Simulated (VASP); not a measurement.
# BaTe (P6_3/mmc) in VASP: notebook

The runs below take BaTe through single point, relaxation of cell and atoms, with LDA, r2SCAN, PBEsol, PBE.

Program: VASP 6.6.1. These are calculated values, not measurements. Logs are shortened: lines on timing, memory, paths and dates and some standing lists are left out, and cuts for length are marked.

### Step 1. The cell of the first run

Symmetry: P6_3/mmc, No. 194, hexagonal system. The conventional cell has a = 4.895 Å, b = 4.895 Å, c = 8.584 Å, α = 90.00°, β = 90.00°, γ = 120.00°. Within 4.7 Å of Ba (site symmetry -3m) lie 6 Te at 3.55 Å and 2 Ba at 4.29 Å. Te (site symmetry -6m2) has 6 Ba at 3.55 Å within 4.7 Å.

### Step 2. Single point, LDA

Input file INCAR:

```
ALGO = Normal
EDIFF = 1E-6
ENCUT = 520
GGA = CA
ISIF = 2
ISMEAR = 0
LASPH = T
LCHARG = T
LELF = T
LREAL = F
LVHAR = T
LWAVE = F
NBANDS = 24
NELM = 60
PREC = Accurate
SIGMA = 0.01
```

Input file KPOINTS:

```
k-points
0
Gamma
  6 6 4
```

Input file POSCAR:

```
BaTe
1.0
    4.8953715718      0.0000000000      0.0000000000
   -2.4476857859      4.2395161422      0.0000000000
    0.0000000000      0.0000000000      8.5840689438
Ba Te
2 2
Direct
    0.0000000000      0.0000000000      0.0000000000
    0.0000000000      0.0000000000      0.5000000000
    0.3333333333      0.6666666667      0.2500000000
    0.6666666667      0.3333333333      0.7500000000
```

Potentials or basis: VASP PAW LDA potentials, release 64 (Ba_sv, Te).

The run is started by

```
$ cat potpaw_LDA.64/Ba_sv/POTCAR potpaw_LDA.64/Te/POTCAR > POTCAR
$ mpirun -np 1 vasp_std > vasp.out
```

OUTCAR:

```text
EDIFF = 1E-6
   ENCUT = 520
   GGA = CA
   ISIF = 2
   ISMEAR = 0
   LASPH = T
   LREAL = F
   NELM = 60
   PREC = Accurate

 ion  position               nearest neighbor table
   1  0.000  0.000  0.000-   3 3.55   4 3.55   4 3.55   3 3.55   4 3.55   3 3.55   2 4.29   2 4.29

   2  0.000  0.000  0.500-   3 3.55   4 3.55   4 3.55   3 3.55   4 3.55   3 3.55   1 4.29   1 4.29

   3  0.333  0.667  0.250-   1 3.55   2 3.55   1 3.55   2 3.55   1 3.55   2 3.55
   4  0.667  0.333  0.750-   1 3.55   2 3.55   1 3.55   2 3.55   1 3.55   2 3.55

  LATTYP: Found a hexagonal cell.
 ALAT       =     4.8953715718
 C/A-ratio  =     1.7535071277

  Lattice vectors:

 A1 = (   4.8953715718,   0.0000000000,   0.0000000000)
 A2 = (  -2.4476857859,   4.2395161422,   0.0000000000)
 A3 = (   0.0000000000,   0.0000000000,   8.5840689438)

Analysis of symmetry for initial positions (statically):
=====================================================================
 Subroutine PRICEL returns:
 Original cell was already a primitive cell.

 Routine SETGRP: Setting up the symmetry group for a
 hexagonal supercell.

 Subroutine GETGRP returns: Found 24 space group operations
 (whereof 12 operations were pure point group operations)
 out of a pool of 24 trial point group operations.

The static configuration has the point symmetry D_3d.
 The point group associated with its full space group is D_6h.

Analysis of symmetry for dynamics (positions and initial velocities):
=====================================================================
 Subroutine PRICEL returns:
 Original cell was already a primitive cell.

 Routine SETGRP: Setting up the symmetry group for a
 hexagonal supercell.

 Subroutine GETGRP returns: Found 24 space group operations
 (whereof 12 operations were pure point group operations)
 out of a pool of 24 trial point group operations.

The dynamic configuration has the point symmetry D_3d.
 The point group associated with its full space group is D_6h.

 Subroutine INISYM returns: Found 24 space group operations
 (whereof 12 operations are pure point group operations),
 and found     1 'primitive' translations

----------------------------------------------------------------------------------------

                                     Primitive cell

  volume of cell :     178.1538

  direct lattice vectors                    reciprocal lattice vectors
     4.895371572  0.000000000  0.000000000     0.204274586  0.117937987  0.000000000
    -2.447685786  4.239516142  0.000000000     0.000000000  0.235875974  0.000000000
     0.000000000  0.000000000  8.584068944     0.000000000  0.000000000  0.116494871

  length of vectors
     4.895371572  4.895371572  8.584068944     0.235875974  0.235875974  0.116494871

  position of ions in fractional coordinates (direct lattice)
     0.000000000  0.000000000  0.000000000
     0.000000000  0.000000000  0.500000000
     0.333333333  0.666666667  0.250000000
     0.666666667  0.333333333  0.750000000

  ion indices of the primitive-cell ions
   primitive index   ion index
                 1           1
                 2           2
                 3           3
                 4           4

----------------------------------------------------------------------------------------

 KPOINTS: k-points

Automatic generation of k-mesh.
 Grid dimensions read from file:
 generate k-points for:    6    6    4

 Generating k-lattice:

  Cartesian coordinates                     Fractional coordinates (reciprocal lattice)
     0.034045764  0.019656331  0.000000000     0.166666667 -0.000000000  0.000000000
     0.000000000  0.039312662  0.000000000     0.000000000  0.166666667  0.000000000
     0.000000000  0.000000000  0.029123718     0.000000000  0.000000000  0.250000000

  Length of vectors
     0.039312662  0.039312662  0.029123718

  Shift w.r.t. Gamma in fractional coordinates (k-lattice)
     0.000000000  0.000000000  0.000000000

 Subroutine IBZKPT returns following result:
 ===========================================

 Found     21 irreducible k-points:

 Following reciprocal coordinates:
            Coordinates               Weight
  0.000000  0.000000  0.000000      1.000000
  0.166667  0.000000  0.000000      6.000000
  0.333333  0.000000  0.000000      6.000000
  0.500000  0.000000  0.000000      3.000000
  0.166667  0.166667  0.000000      6.000000
  0.333333  0.166667  0.000000     12.000000
[... 13 lines left out ...]
  0.333333  0.166667  0.500000     12.000000
  0.333333  0.333333  0.500000      2.000000
   k-points           NKPTS =     21   k-points in BZ     NKDIM =     21   number of bands    NBANDS=     24
   number of dos      NEDOS =    301   number of ions     NIONS =      4
   total plane-waves  NPLWV =  82944
   dimension x,y,z NGX =    36 NGY =   36 NGZ =   64
   dimension x,y,z NGXF=    72 NGYF=   72 NGZF=  128
   ions per type =               2   2
   NGX,Y,Z   is equivalent  to a cutoff of  12.23, 12.23, 12.39 a.u.
   NGXF,Y,Z  is equivalent  to a cutoff of  24.45, 24.45, 24.79 a.u.
 SYSTEM =  unknown system
   PREC   = accura    normal or accurate (medium, high low for compatibility)
   ISTART =      0    job   : 0-new  1-cont  2-samecut
   ICHARG =      2    charge: 1-file 2-atom 10-const
   ISPIN  =      1    spin polarized calculation?
   LNONCOLLINEAR =      F non collinear calculations
   LSORBIT =      F    spin-orbit coupling
   LASPH  =      T    aspherical Exc in radial PAW
   ENCUT  =  520.0 eV  38.22 Ry    6.18 a.u.   9.10  9.10 15.96*2*pi/ulx,y,z
   NELM   =     60;   NELMIN=  2; NELMDL= -5     # of ELM steps
   EDIFF  = 0.1E-05   stopping-criterion for ELM
   LREAL  =      F    real-space projection
   EDIFFG = 0.1E-04   stopping-criterion for IOM
   NSW    =      0    number of steps for IOM
   IBRION =     -1    ionic relax: 0-MD 1-quasi-New 2-CG
   NFREE  =      0    steps in history (QN), initial steepest desc. (CG)
   ISIF   =      2    stress and relaxation
   ISYM   =      2    0-nonsym 1-usesym 2-fastsym
   POTIM  = 0.5000    time-step for ionic-motion
   TEBEG  =    0.0;   TEEND  =   0.0 temperature during run
   PSTRESS=    0.0 pullay stress
   NELECT =      32.0000    total number of electrons
   NUPDOWN=      -1.0000    fix difference up-down
   EMIN   =  10.00;   EMAX   =-10.00  energy-range for DOS
   EFERMI =   0.00;   METHOD = LEGACY
   ISMEAR =     0;   SIGMA  =   0.01  broadening in eV -4-tet -1-fermi 0-gaus
   EFERMI_NEDOS =   21; number of points for ismear=-14 and -15
   IALGO  =     38    algorithm
   IMIX   =      4    mixing-type and parameters
     AMIX     =   0.40;   BMIX     =  1.00
     AMIX_MAG =   1.60;   BMIX_MAG =  1.00
  volume/ion in A,a.u.               =      44.54       300.56
  Fermi-wavevector in a.u.,A,eV,Ry     =   0.923690  1.745522 11.608545  0.853204
  Thomas-Fermi vector in A             =   2.049355
   LORBIT       =      0    0 simple, 1 ext, 2 COOP (PROOUT), +10 PAW based schemes
   GGA     = CA    functional components
   LHFCALC =     F    Hartree Fock is set to
   AEXX    =    0.0000 exact exchange contribution
   IVDW    =     0    specifies the selected vdW correction
   LEPSILON=     F    determine dielectric tensor
   LRPA    =     F    only Hartree local field effects (RPA)
 non-spin polarized calculation
 Gauss-broadening in eV      SIGMA  =   0.01
  energy-cutoff  :      520.00
  volume of cell :      178.15
 maximum number of plane-waves:      4820
   NGX = 19   NGY = 19   NGZ = 31

 number of electron      32.0000001 magnetization

 Free energy of the ion-electron system (eV)
  ---------------------------------------------------
  ext. energy  EPLUGINS =         0.00000000
  ---------------------------------------------------
  free energy    TOTEN  =       -18.81940437 eV

  energy without entropy =      -18.81940437  energy(sigma->0) =      -18.81940437

 E-fermi :   2.0789     XC(G=0):  -8.3806

 val. band max:        1.9568478259   @ k =   0.0000   0.0000   0.0000
 cond. band min:       3.4899910558   @ k =   0.5000   0.0000   0.0000
 fundamental gap:      1.5331432299
 Fermi energy:         2.0788705179

 k-point     1 :       0.0000    0.0000    0.0000
  band No.  band energies     occupation
      1     -25.2782      2.00000
      2     -25.2529      2.00000
      3     -10.9201      2.00000
      4     -10.4432      2.00000
      5     -10.4432      2.00000
      6     -10.3928      2.00000
[... 16 lines left out ...]
     23       6.0233      0.00000
     24       6.9870      0.00000

 k-point     2 :       0.1667    0.0000    0.0000
  band No.  band energies     occupation
      1     -25.2756      2.00000
      2     -25.2507      2.00000
      3     -10.8770      2.00000
      4     -10.5346      2.00000
      5     -10.4558      2.00000
      6     -10.4398      2.00000
[... 16 lines left out ...]
     23       6.8565      0.00000
     24       6.8797      0.00000

 k-point     3 :       0.3333    0.0000    0.0000
  band No.  band energies     occupation
      1     -25.2705      2.00000
      2     -25.2462      2.00000
      3     -10.7980      2.00000
      4     -10.6841      2.00000
      5     -10.5309      2.00000
      6     -10.4807      2.00000
[... 16 lines left out ...]
     23       6.8270      0.00000
     24       7.0053      0.00000
[... 433 lines left out ...]
 k-point    20 :       0.3333    0.1667    0.5000
  band No.  band energies     occupation
      1     -25.2560      2.00000
      2     -25.2560      2.00000
      3     -10.6553      2.00000
      4     -10.6553      2.00000
      5     -10.5285      2.00000
      6     -10.5285      2.00000
[... 16 lines left out ...]
     23       7.0073      0.00000
     24       7.0073      0.00000

 k-point    21 :       0.3333    0.3333    0.5000
  band No.  band energies     occupation
      1     -25.2548      2.00000
      2     -25.2548      2.00000
      3     -10.6282      2.00000
      4     -10.6282      2.00000
      5     -10.5547      2.00000
      6     -10.5547      2.00000
[... 16 lines left out ...]
     23       6.6470      0.00000
     24       6.6470      0.00000

------------------------ aborting loop because EDIFF is reached ----------------------------------------

  FORCE on cell =-STRESS in cart. coord.  units (eV):
  Direction    XX          YY          ZZ          XY          YZ          ZX
  --------------------------------------------------------------------------------------
  -------------------------------------------------------------------------------------
  Total       -2.1909471     -2.1909471     -2.3666287      0.0000000      0.0000000     -0.0000000
  in kB      -19.7036786    -19.7036786    -21.2836232      0.0000000      0.0000000     -0.0000000
  external PRESSURE =     -20.2303268 kB  Pullay stress =       0.0000000 kB

 VOLUME and BASIS-vectors are now :
 -----------------------------------------------------------------------------
  energy-cutoff  :      520.00
  volume of cell :      178.15
      direct lattice vectors                 reciprocal lattice vectors
     4.895371572  0.000000000  0.000000000     0.204274586  0.117937987  0.000000000
    -2.447685786  4.239516142  0.000000000     0.000000000  0.235875974  0.000000000
     0.000000000  0.000000000  8.584068944     0.000000000  0.000000000  0.116494871

 POSITION                                       TOTAL-FORCE (eV/Angst)
 -----------------------------------------------------------------------------------
      0.00000      0.00000      0.00000         0.000000      0.000000      0.000000
      0.00000      0.00000      4.29203         0.000000      0.000000      0.000000
     -0.00000      2.82634      2.14602         0.000000     -0.000000     -0.000000
      2.44769      1.41317      6.43805        -0.000000      0.000000      0.000000
 -----------------------------------------------------------------------------------
    total drift:                               -0.000000      0.000000     -0.000000

  FREE ENERGIE OF THE ION-ELECTRON SYSTEM (eV)
  ---------------------------------------------------
  free  energy   TOTEN  =       -18.8194043661 eV

  energy  without entropy=      -18.8194043661  energy(sigma->0) =      -18.81940437
```

Run time: 28 s. Hardware: 1 thread of Intel Xeon 6975P-C (Granite Rapids), shared host; peak memory 0.26 GiB.

Results:

```
Free energy            : -18.8194 eV
Pressure               : -2.0 GPa
Band gap on the k mesh : 1.53 eV (least direct gap 1.58 eV)
```

Stress tensor (GPa, compression positive):
```
-1.97  0.00  0.00
 0.00 -1.97  0.00
 0.00  0.00 -2.13
```

Levels at points of the mesh, in eV from the valence-band top:
```
           k point  band 13  band 14  band 15  band 16  band 17  band 18  band 19  band 20
(0.00, 0.00, 0.00)    -0.99    -0.24     0.00     0.00     1.58     2.50     2.94     2.94
(0.50, 0.00, 0.00)    -1.12    -1.07    -0.77    -0.37     1.53     2.83     4.39     4.41
(0.00, 0.00, 0.50)    -0.58    -0.58    -0.58    -0.58     2.86     2.86     3.44     3.44
(0.50, 0.00, 0.50)    -1.00    -1.00    -0.77    -0.77     2.34     2.34     4.01     4.01
```

Caveat: spin-orbit coupling is left out, which moves the levels of the heavy elements. A k mesh can miss the band edges.

### Step 3. Single point, r2SCAN

POSCAR is that of step 2.

Input file INCAR.step1:

```
SYSTEM = BaTe
PREC = Accurate ; ENCUT = 520
ISMEAR = -1 ; SIGMA = 0.02
LREAL = .FALSE. ; LASPH = .TRUE.
NELM = 100 ; NBANDS = 24
GGA = PE ; ALGO = Normal
EDIFF = 1E-4 ; LWAVE = .TRUE.
LCHARG = .FALSE.
```

Input file INCAR.step2:

```
SYSTEM = BaTe
PREC = Accurate ; ENCUT = 520
EDIFF = 1E-6 ; ISMEAR = -1
SIGMA = 0.02 ; LREAL = .FALSE.
LASPH = .TRUE. ; NELM = 100
ALGO = Normal ; ISIF = 2
LWAVE = .FALSE. ; LCHARG = .FALSE.
METAGGA = R2SCAN ; LMIXTAU = .TRUE.
NBANDS = 24 ; ISTART = 1
```

Input file KPOINTS:

```
regular mesh
0
G
  6 6 4
  0 0 0
```

Potentials or basis: VASP PAW PBE potentials, release 64 (Ba_sv, Te).

The run is started by

```
$ cat potpaw_PBE.64/Ba_sv/POTCAR potpaw_PBE.64/Te/POTCAR > POTCAR
$ cp INCAR.step1 INCAR
$ mpirun -np 1 vasp_std > vasp.out
$ cp INCAR.step2 INCAR
$ mpirun -np 1 vasp_std > vasp.out
```

OUTCAR:

```text
SYSTEM = BaTe
   PREC = Accurate
   ENCUT = 520
   EDIFF = 1E-6
   ISMEAR = -1
   LREAL = .FALSE.
   LASPH = .TRUE.
   NELM = 100
   ISIF = 2
   METAGGA = R2SCAN
   ISTART = 1

 ion  position               nearest neighbor table
   1  0.000  0.000  0.000-   3 3.55   4 3.55   4 3.55   3 3.55   4 3.55   3 3.55   2 4.29   2 4.29

   2  0.000  0.000  0.500-   3 3.55   4 3.55   4 3.55   3 3.55   4 3.55   3 3.55   1 4.29   1 4.29

[... 764 lines left out ...]
  FORCE on cell =-STRESS in cart. coord.  units (eV):
  Direction    XX          YY          ZZ          XY          YZ          ZX
  --------------------------------------------------------------------------------------
  -------------------------------------------------------------------------------------
  Total        0.3389457      0.3389457      0.4010043      0.0000000      0.0000000      0.0000000
  in kB        3.0482144      3.0482144      3.6063215      0.0000000      0.0000000      0.0000000
  external PRESSURE =       3.2342501 kB  Pullay stress =       0.0000000 kB

 VOLUME and BASIS-vectors are now :
 -----------------------------------------------------------------------------
  energy-cutoff  :      520.00
  volume of cell :      178.15
      direct lattice vectors                 reciprocal lattice vectors
     4.895371572  0.000000000  0.000000000     0.204274586  0.117937987  0.000000000
    -2.447685786  4.239516142  0.000000000     0.000000000  0.235875974  0.000000000
     0.000000000  0.000000000  8.584068944     0.000000000  0.000000000  0.116494871

 POSITION                                       TOTAL-FORCE (eV/Angst)
 -----------------------------------------------------------------------------------
      0.00000      0.00000      0.00000         0.000000     -0.000000      0.000000
      0.00000      0.00000      4.29203         0.000000     -0.000000      0.000000
     -0.00000      2.82634      2.14602         0.000000      0.000000     -0.000000
      2.44769      1.41317      6.43805        -0.000000     -0.000000     -0.000000
 -----------------------------------------------------------------------------------
    total drift:                               -0.000000      0.000000     -0.000000

  FREE ENERGIE OF THE ION-ELECTRON SYSTEM (eV)
  ---------------------------------------------------
  free  energy   TOTEN  =      -111.7402579948 eV

  energy  without entropy=     -111.7402579948  energy(sigma->0) =     -111.74025799
```

OSZICAR.step1:

```text
N       E                     dE             d eps       ncg     rms          rms(c)
DAV:   1     0.204809709157E+03    0.20481E+03   -0.12540E+04  1008   0.111E+03
DAV:   2    -0.595739210097E+00   -0.20541E+03   -0.19350E+03  1352   0.194E+02
DAV:   3    -0.164596343249E+02   -0.15864E+02   -0.15742E+02  1360   0.603E+01
DAV:   4    -0.171965896856E+02   -0.73696E+00   -0.73623E+00  1608   0.108E+01
DAV:   5    -0.172033450586E+02   -0.67554E-02   -0.67551E-02  1272   0.123E+00    0.504E+00
DAV:   6    -0.169469326954E+02    0.25641E+00   -0.47721E-01  1328   0.236E+00    0.339E+00
DAV:   7    -0.169527266238E+02   -0.57939E-02   -0.40212E-01  1424   0.253E+00    0.103E+00
DAV:   8    -0.169598696952E+02   -0.71431E-02   -0.51048E-02  1256   0.935E-01    0.219E-01
DAV:   9    -0.169618787277E+02   -0.20090E-02   -0.36662E-03  1328   0.310E-01    0.881E-02
DAV:  10    -0.169624562367E+02   -0.57751E-03   -0.35019E-04  1096   0.856E-02    0.469E-02
DAV:  11    -0.169628599255E+02   -0.40369E-03   -0.61219E-04  1000   0.126E-01    0.150E-02
DAV:  12    -0.169628627486E+02   -0.28232E-05   -0.17200E-05   912   0.228E-02
   1 F= -.16962863E+02 E0= -.16962863E+02  d E =-.150679E-10
```

It took 2 min on 1 thread of Intel Xeon 6975P-C (Granite Rapids), shared host; peak memory 0.35 GiB.

What came out:

```
Free energy            : -111.7403 eV
Pressure               : 0.3 GPa
Band gap on the k mesh : 2.05 eV (least direct gap 2.10 eV)
```

Caveat: the PAW data sets were made with another functional, which shifts forces and pressure a little; spin-orbit coupling is left out, which moves the levels of the heavy elements. A k mesh can miss the band edges.

(Part 1 of 2 ends here.)
